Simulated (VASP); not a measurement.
Runs of VASP 6.6.1 on In2S. The structure is that of space group P-4m2 (No. 115), or close to it. The cells are those of the table. 

| task | cell | k mesh | cutoff (eV) | gap on the mesh (eV) | pressure (GPa) | largest force (eV/Å) |
| --- | --- | --- | --- | --- | --- | --- |
| relaxation of cell and atoms | relaxed from a = 4.118, b = 4.118, c = 5.824 Å, 3 atoms | 4 × 4 × 4 | 600 | none | 0.0 | 0.01 |
| single point | a = 4.118, b = 4.118, c = 5.824 Å, 3 atoms | 4 × 4 × 4 | 520 | none | 5.2 | 2.15 |
| single point | a = 3.990, b = 3.990, c = 5.414 Å, 3 atoms | 4 × 4 × 4 | 520 | none | 0.1 | (a) |
| single point | a = 3.943, b = 3.943, c = 5.435 Å, 3 atoms | 12 × 12 × 10 | 520 | none | 0.0 | 0.01 |

Alike in all rows: level PBE; potentials or basis VASP PAW PBE potentials, release 64 (In_d, S); no spin polarisation; smearing gaussian 0.1 eV.

Task: Fill in the values left out.

Result: (a) 0.04.

Caveats: some runs use coarse meshes; spin-orbit coupling is left out, which moves the levels of the heavy elements; forces of over 1 eV/Å act on the atoms, so gaps and moduli don't describe the material at rest (some runs).

A k mesh can miss the band edges, and the runs leave out spin-orbit coupling on In.

A gap of «none» marks levels without a gap at the run's occupations.

Wall time of the runs with 3 atoms in the input: PBE single point (3 runs), 20 s to 3.1 min each; PBE cell relaxation, 6.5 min. They ran on one MPI rank of Intel Xeon Platinum 8488C (Sapphire Rapids). Launch command: `mpirun -np 1 vasp_std > vasp.out`. This isn't a like-for-like benchmark. The hosts were shared with other jobs, which can slow a run.
